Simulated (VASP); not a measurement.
# CuO (Cccm) in VASP: settings compared, part 2 of 2

VASP 6.6.1.

**3. Single point, PBEsol**

INCAR reads:

```
SYSTEM = CuO
ALGO = Normal
EDIFF = 1E-6
ENCUT = 820
GGA = PS
GGA_COMPAT = .False.
ISIF = 2
ISMEAR = 0
LASPH = .True.
LCHARG = .False.
LREAL = .False.
LWAVE = .False.
NBANDS = 33
NELM = 120
PREC = Accurate
SIGMA = 0.1
```

KPOINTS reads:

```
k-points
0
Gamma
  10 10 6
  0 0 0
```

POSCAR reads:

```
CuO
1.0
    1.9909680000     -2.1535500000      0.0000000000
    1.9909680000      2.1535500000      0.0000000000
    0.0000000000      0.0000000000      5.1559280000
Cu O
2 2
Direct
    0.0000000000      0.5000000000      0.0000000000
    0.5000000000      0.0000000000      0.5000000000
    0.5000000000      0.5000000000      0.2500000000
    0.5000000000      0.5000000000      0.7500000000
```

Potentials or basis: VASP PAW PBE potentials, release 64 (Cu_sv_GW, O).

The run is started by

```console
cat potpaw_PBE.64/Cu_sv_GW/POTCAR potpaw_PBE.64/O/POTCAR > POTCAR
mpirun -np 1 vasp_std > vasp.out
```

OUTCAR:

```text
SYSTEM = CuO
   EDIFF = 1E-6
   ENCUT = 820
   GGA = PS
   ISIF = 2
   ISMEAR = 0
   LASPH = .True.
   LREAL = .False.
   NELM = 120
   PREC = Accurate

 ion  position               nearest neighbor table
   1  0.000  0.500  0.000-   3 1.95   4 1.95   3 1.95   4 1.95
   2  0.500  0.000  0.500-   3 1.95   4 1.95   3 1.95   4 1.95
   3  0.500  0.500  0.250-   1 1.95   2 1.95   2 1.95   1 1.95
   4  0.500  0.500  0.750-   1 1.95   2 1.95   2 1.95   1 1.95

  LATTYP: Found a base centered orthorhombic cell.
 ALAT       =     3.9819360000
 B/A-ratio  =     1.0816597755
 C/A-ratio  =     1.2948294498

  Lattice vectors:

 A1 = (   1.9909680000,  -2.1535500000,   0.0000000000)
 A2 = (   1.9909680000,   2.1535500000,   0.0000000000)
 A3 = (   0.0000000000,   0.0000000000,   5.1559280000)

Analysis of symmetry for initial positions (statically):
=====================================================================
 Subroutine PRICEL returns:
 Original cell was already a primitive cell.

 Routine SETGRP: Setting up the symmetry group for a
 base centered orthorhombic supercell.

 Subroutine GETGRP returns: Found  8 space group operations
 (whereof  4 operations were pure point group operations)
 out of a pool of  8 trial point group operations.

The static configuration has the point symmetry C_2h.
 The point group associated with its full space group is D_2h.

Analysis of symmetry for dynamics (positions and initial velocities):
=====================================================================
 Subroutine PRICEL returns:
 Original cell was already a primitive cell.

 Routine SETGRP: Setting up the symmetry group for a
 base centered orthorhombic supercell.

 Subroutine GETGRP returns: Found  8 space group operations
[... 123 lines left out ...]
   ISMEAR =     0;   SIGMA  =   0.10  broadening in eV -4-tet -1-fermi 0-gaus
   EFERMI_NEDOS =   21; number of points for ismear=-14 and -15
   IALGO  =     38    algorithm
   IMIX   =      4    mixing-type and parameters
     AMIX     =   0.40;   BMIX     =  1.00
     AMIX_MAG =   1.60;   BMIX_MAG =  1.00
  volume/ion in A,a.u.               =      11.05        74.59
  Fermi-wavevector in a.u.,A,eV,Ry     =   1.705609  3.223134 39.580735  2.909102
  Thomas-Fermi vector in A             =   2.784798
   LORBIT       =      0    0 simple, 1 ext, 2 COOP (PROOUT), +10 PAW based schemes
   GGA     = PS    functional components
   LHFCALC =     F    Hartree Fock is set to
   AEXX    =    0.0000 exact exchange contribution
   IVDW    =     0    specifies the selected vdW correction
   LEPSILON=     F    determine dielectric tensor
   LRPA    =     F    only Hartree local field effects (RPA)
 non-spin polarized calculation
 Gauss-broadening in eV      SIGMA  =   0.10
  energy-cutoff  :      820.00
  volume of cell :       44.21
 maximum number of plane-waves:      2384
   NGX = 13   NGY = 13   NGZ = 25

 number of electron      49.9999989 magnetization

 Free energy of the ion-electron system (eV)
  ---------------------------------------------------
  ext. energy  EPLUGINS =         0.00000000
  ---------------------------------------------------
  free energy    TOTEN  =       -21.64103757 eV

  energy without entropy =      -21.62848274  energy(sigma->0) =      -21.63476016

 E-fermi :   4.7783     XC(G=0): -11.9522

 val. band max:        4.7739723587   @ k =  -0.4000   0.2000   0.5000
 cond. band min:       4.8028399838   @ k =  -0.1000   0.1000   0.3333
 fundamental gap:      0.0288676250
 Fermi energy:         4.7783023426

 k-point     1 :       0.0000    0.0000    0.0000
  band No.  band energies     occupation
      1    -107.6235      2.00000
      2    -107.6231      2.00000
      3     -65.2688      2.00000
      4     -65.2684      2.00000
      5     -65.2320      2.00000
      6     -65.2265      2.00000
[... 853 lines left out ...]
     32      16.0123      0.00000
     33      18.9001      0.00000

 [... further k-points ...]

------------------------ aborting loop because EDIFF is reached ----------------------------------------

  FORCE on cell =-STRESS in cart. coord.  units (eV):
  Direction    XX          YY          ZZ          XY          YZ          ZX
  --------------------------------------------------------------------------------------
  -------------------------------------------------------------------------------------
  Total       -1.4996769     -1.9344328     -2.2436108      0.0000000      0.0000000      0.0000000
  in kB      -54.3440773    -70.0984066    -81.3021500      0.0000000      0.0000000      0.0000000
  external PRESSURE =     -68.5815446 kB  Pullay stress =       0.0000000 kB

 VOLUME and BASIS-vectors are now :
 -----------------------------------------------------------------------------
  energy-cutoff  :      820.00
  volume of cell :       44.21
      direct lattice vectors                 reciprocal lattice vectors
     1.990968000 -2.153550000  0.000000000     0.251134122 -0.232174781  0.000000000
     1.990968000  2.153550000  0.000000000     0.251134122  0.232174781  0.000000000
     0.000000000  0.000000000  5.155928000     0.000000000  0.000000000  0.193951506

 POSITION                                       TOTAL-FORCE (eV/Angst)
 -----------------------------------------------------------------------------------
      0.99548      1.07678      0.00000         0.000000      0.000000     -0.000000
      0.99548     -1.07678      2.57796         0.000000      0.000000     -0.000000
      1.99097      0.00000      1.28898         0.000000     -0.000000      0.000000
      1.99097      0.00000      3.86695         0.000000     -0.000000     -0.000000
 -----------------------------------------------------------------------------------
    total drift:                                0.000000      0.000000      0.000000

  FREE ENERGIE OF THE ION-ELECTRON SYSTEM (eV)
  ---------------------------------------------------
  free  energy   TOTEN  =       -21.6410375740 eV

  energy  without entropy=      -21.6284827403  energy(sigma->0) =      -21.63476016
```

stdout:

```text
POSCAR found type information on POSCAR CuO
 POSCAR found :  2 types and       4 ions
 scaLAPACK will be used
 -----------------------------------------------------------------------------
|                                                                             |
|                                                                             |
|     You enforced a specific xc type in the INCAR file but a different       |
|     I HOPE YOU KNOW WHAT YOU ARE DOING!                                     |
|                                                                             |
 -----------------------------------------------------------------------------

 LDA part: xc-table for (Slater+PW92), standard interpolation
 POSCAR, INCAR and KPOINTS ok, starting setup
 FFT: planning ... GRIDC
 FFT: planning ... GRID_SOFT
 FFT: planning ... GRID
 WAVECAR not read
 entering main loop
```

It took 5.3 min on 1 thread of Intel Xeon Platinum 8259CL at 2.50GHz (Skylake/Cascade Lake), shared host; peak memory 0.45 GiB.

Results:

```yaml
Free_energy: -21.6410 eV
Pressure: -6.9 GPa
Band_gap_on_the_k_mesh: zero (bands 25 and 26 overlap by 1.10 eV)
```

Caveat: the cell stands under tension; the PAW data sets were made with another functional, which shifts forces and pressure a little; semilocal functionals often make such compounds metallic where correlation or magnetic order opens a gap, which also shifts bond lengths. With open d or f shells a metallic result of PBEsol can be an artefact of self-interaction; +U or a hybrid may open a gap.

**4. Relaxation of cell and atoms, PBE**

INCAR reads:

```
SYSTEM = CuO
PREC     = Accurate       ! precision mode
ENCUT    = 600            ! plane-wave cutoff, eV
EDIFF    = 1E-6           ! SCF threshold, eV
ISMEAR   = 0              ! smearing method
SIGMA    = 0.1            ! smearing width, eV
LREAL    = .False.        ! projectors in reciprocal space
LASPH    = .True.         ! aspherical terms in the spheres
NELM     = 60             ! most SCF steps
ALGO     = Fast           ! electronic algorithm
ISIF     = 3              ! what is computed and relaxed
LWAVE    = .False.        ! write WAVECAR
LCHARG   = .False.        ! write CHGCAR
GGA      = PE             ! functional
IBRION   = 2              ! ionic algorithm
NSW      = 80             ! ionic steps
EDIFFG   = -0.01          ! ionic threshold
```

KPOINTS reads:

```
regular mesh
0
Gamma
  14 14 8
  0 0 0
```

POSCAR is that of step 3.

Potentials or basis: VASP PAW PBE potentials, release 64 (Cu, O).

The run is started by

```console
cat potpaw_PBE.64/Cu/POTCAR potpaw_PBE.64/O/POTCAR > POTCAR
mpirun -np 1 vasp_std > vasp.out
```

OUTCAR:

```text
SYSTEM = CuO
   PREC = Accurate
   ENCUT = 600
   EDIFF = 1E-6
   ISMEAR = 0
   LREAL = .False.
   LASPH = .True.
   NELM = 60
   ISIF = 3
   GGA = PE
   IBRION = 2
   NSW = 80
   EDIFFG = -0.01

 ion  position               nearest neighbor table
   1  0.000  0.500  0.000-   3 1.95   4 1.95   3 1.95   4 1.95
   2  0.500  0.000  0.500-   3 1.95   4 1.95   3 1.95   4 1.95
   3  0.500  0.500  0.250-   1 1.95   2 1.95   2 1.95   1 1.95
   4  0.500  0.500  0.750-   1 1.95   2 1.95   2 1.95   1 1.95

  LATTYP: Found a base centered orthorhombic cell.
 ALAT       =     3.9819360000
 B/A-ratio  =     1.0816597755
 C/A-ratio  =     1.2948294498

  Lattice vectors:

 A1 = (   1.9909680000,  -2.1535500000,   0.0000000000)
 A2 = (   1.9909680000,   2.1535500000,   0.0000000000)
 A3 = (   0.0000000000,   0.0000000000,   5.1559280000)

Analysis of symmetry for initial positions (statically):
=====================================================================
 Subroutine PRICEL returns:
 Original cell was already a primitive cell.

 Routine SETGRP: Setting up the symmetry group for a
 base centered orthorhombic supercell.

[... 281 lines left out ...]
  ---------------------------------------------------
  free  energy   TOTEN  =       -19.7331948323 eV

  energy  without entropy=      -19.7200916264  energy(sigma->0) =      -19.72664323

[... ionic steps 4 to 17 ...]

--------------------------------------- Ionic step       18  -------------------------------------------

 number of electron      34.0000007 magnetization

------------------------ aborting loop because EDIFF is reached ----------------------------------------
[... 71 lines left out ...]
--------------------------------------- Ionic step       20  -------------------------------------------

 number of electron      34.0000010 magnetization

 Free energy of the ion-electron system (eV)
  ---------------------------------------------------
  ext. energy  EPLUGINS =         0.00000000
  ---------------------------------------------------
  free energy    TOTEN  =       -19.73980659 eV

  energy without entropy =      -19.72689640  energy(sigma->0) =      -19.73335150

 E-fermi :   4.7244     XC(G=0): -11.2356

 val. band max:        4.7229213079   @ k =   0.4286   0.4286   0.3750
 cond. band min:       4.7251340569   @ k =   0.3571   0.0000   0.1250
 fundamental gap:      0.0022127490
 Fermi energy:         4.7243786483

 k-point     1 :       0.0000    0.0000    0.0000
  band No.  band energies     occupation
      1     -14.9629      2.00000
      2     -13.6811      2.00000
      3      -3.2465      2.00000
      4      -0.6196      2.00000
      5      -0.6189      2.00000
      6       1.0602      2.00000
[... 565 lines left out ...]
     20      10.2246      0.00000
     21      13.5534      0.00000

 [... further k-points ...]

------------------------ aborting loop because EDIFF is reached ----------------------------------------

  FORCE on cell =-STRESS in cart. coord.  units (eV):
  Direction    XX          YY          ZZ          XY          YZ          ZX
  --------------------------------------------------------------------------------------
  -------------------------------------------------------------------------------------
  Total        0.0156266     -0.0020386      0.0326202      0.0000000      0.0000000      0.0000000
  in kB        0.5568104     -0.0726412      1.1623295      0.0000000      0.0000000      0.0000000
  external PRESSURE =       0.5488329 kB  Pullay stress =       0.0000000 kB
[... 19 lines left out ...]
  FREE ENERGIE OF THE ION-ELECTRON SYSTEM (eV)
  ---------------------------------------------------
  free  energy   TOTEN  =       -19.7398065883 eV

  energy  without entropy=      -19.7268964032  energy(sigma->0) =      -19.73335150

 reached required accuracy - stopping structural energy minimisation
```

OSZICAR:

```text
N       E                     dE             d eps       ncg     rms          rms(c)
DAV:   1     0.326224760286E+03    0.32622E+03   -0.18441E+04 12274   0.280E+03
[... 201 lines left out ...]
DAV:   1    -0.197401700810E+02   -0.40234E-03   -0.14256E-02 17372   0.169E+00    0.157E-01
RMM:   2    -0.197399188278E+02    0.25125E-03   -0.11980E-03 12484   0.580E-01    0.864E-02
RMM:   3    -0.197398577524E+02    0.61075E-04   -0.50767E-04 13857   0.325E-01    0.594E-02
RMM:   4    -0.197398089489E+02    0.48803E-04   -0.76659E-05 12224   0.114E-01    0.170E-02
RMM:   5    -0.197398062486E+02    0.27003E-05   -0.37959E-05 13782   0.655E-02    0.520E-03
RMM:   6    -0.197398069582E+02   -0.70961E-06   -0.14288E-05 11131   0.511E-02    0.518E-03
RMM:   7    -0.197398065883E+02    0.36988E-06   -0.45918E-06  9190   0.357E-02
  20 F= -.19739807E+02 E0= -.19733351E+02  d E =-.385184E-04
```

CONTCAR:

```text
CuO
   1.00000000000000
     2.0872109091656270   -2.0876760985753648    0.0000000000000000
     2.0872109091656270    2.0876760985753648    0.0000000000000000
     0.0000000000000000    0.0000000000000000    5.1595040190526547
  Cu              O
     2     2
Direct
     0.0000000000000000    0.5000000000000000    0.0000000000000000
     0.5000000000000000    0.0000000000000000    0.5000000000000000
     0.5000000000000000    0.5000000000000000    0.2500000000000000
     0.5000000000000000    0.5000000000000000    0.7500000000000000

  0.00000000E+00  0.00000000E+00  0.00000000E+00
  0.00000000E+00  0.00000000E+00  0.00000000E+00
  0.00000000E+00  0.00000000E+00  0.00000000E+00
  0.00000000E+00  0.00000000E+00  0.00000000E+00
```

Wall time 73 min (1 thread of Oxide Virtual Turin-like, shared host); peak memory 0.37 GiB.

What came out:

```yaml
Free_energy: -19.7398 eV
Relaxed_volume: 11.24 Å³/atom
Relaxed_cell: a = 2.952 Å, b = 2.952 Å, c = 5.160 Å, α = 90.00°, β = 90.00°, γ = 90.01°
Space_group_after_relaxing_to_0.1_Å: P4_2/mmc (No. 131)
Energy_gained_by_relaxing: 2.6 meV/atom
Ionic_steps: 20
Pressure_after_relaxing: 0.1 GPa
Band_gap_on_the_k_mesh: zero (bands 17 and 18 overlap by 1.18 eV)
```

The path:
| step | energy change (eV) | largest force (eV/Å) | pressure (GPa) | volume (Å³) |
| --- | --- | --- | --- | --- |
| 1 | 0.0000 | 0.0000 | 1.97 | 44.21 |
| 2 | -0.0030 | 0.0000 | -0.95 | 45.09 |
| 3 | -0.0038 | 0.0000 | -0.09 | 44.81 |
| 4 | -0.0046 | 0.0000 | -0.18 | 44.85 |
| 5 | -0.0057 | 0.0000 | -0.27 | 44.92 |
| 6 | -0.0063 | 0.0000 | 0.01 | 45.05 |
| 7 | -0.0069 | 0.0000 | -0.29 | 45.09 |
| 8 | -0.0082 | 0.0000 | -0.40 | 45.20 |
| 9 | -0.0084 | 0.0000 | -0.92 | 45.42 |
| 10 | -0.0087 | 0.0000 | -0.87 | 45.34 |
| 11 | -0.0096 | 0.0000 | -0.25 | 45.19 |
| 12 | -0.0098 | 0.0000 | -0.60 | 45.17 |
| 13 | -0.0100 | 0.0000 | -0.19 | 45.11 |
| 14 | -0.0102 | 0.0000 | 0.20 | 45.01 |
| 15 | -0.0102 | 0.0000 | -0.01 | 45.03 |
| 16 | -0.0102 | 0.0000 | -0.22 | 45.02 |
| 17 | -0.0103 | 0.0000 | -0.14 | 44.99 |
| 18 | -0.0104 | 0.0000 | 0.40 | 44.90 |
| 19 | -0.0104 | 0.0000 | 0.31 | 44.93 |
| 20 | -0.0104 | 0.0000 | 0.05 | 44.96 |

Final structure:
```
Cu O
1.0
     2.08721   -2.08768    0.00000
     2.08721    2.08768    0.00000
     0.00000    0.00000    5.15950
Cu O
2 2
Direct
  0.00000 0.50000 0.00000
  0.50000 0.00000 0.50000
  0.50000 0.50000 0.25000
  0.50000 0.50000 0.75000
```

Levels at points of the mesh, in eV from the Fermi level:
```tsv
k point	band 15	band 16	band 17	band 18	band 19	band 20
(0.00, 0.00, 0.00)	-2.27	-1.89	0.65	0.65	1.37	6.08
(0.50, 0.00, 0.00)	-1.57	-1.49	0.20	0.45	3.75	5.80
(0.50, 0.50, 0.00)	-1.62	-1.20	-1.20	1.09	2.18	7.19
(0.00, 0.00, 0.50)	-1.54	-1.54	0.10	0.10	3.43	3.43
(0.50, 0.00, 0.50)	-2.01	-1.82	-0.19	0.66	4.33	5.82
(0.50, 0.50, 0.50)	-1.42	-1.42	-0.53	-0.53	4.02	4.02
```

Caveat: semilocal functionals often make such compounds metallic where correlation or magnetic order opens a gap, which also shifts bond lengths.

**5. The runs side by side**

```csv
task,level,potentials or basis,cell,k mesh,cutoff (eV),gap on the mesh (eV),pressure (GPa)
single point,PBEsol,"VASP PAW PBE potentials, release 64 (Cu, O)",as given,20 × 20 × 12,520,none,-5.4
single point,PBEsol,"VASP PAW PBE potentials, release 64 (Cu_sv_GW, O)",as given,10 × 10 × 6,820,none,-6.9
relaxation of cell and atoms,PBE,"VASP PAW PBE potentials, release 64 (Cu, O)",relaxed,14 × 14 × 8,600,none,0.1
```

Alike in all rows: no spin polarisation; smearing gaussian 0.1 eV.

Caveats: semilocal functionals often make such compounds metallic where correlation or magnetic order opens a gap, which also shifts bond lengths; the cell stands under tension (at least some runs); the PAW data sets were made with another functional, which shifts forces and pressure a little (at least some runs).

Absolute energies hang on the potentials; compare differences alone.

The gap in the log of VASP goes by the Fermi energy; the results here count the filled bands.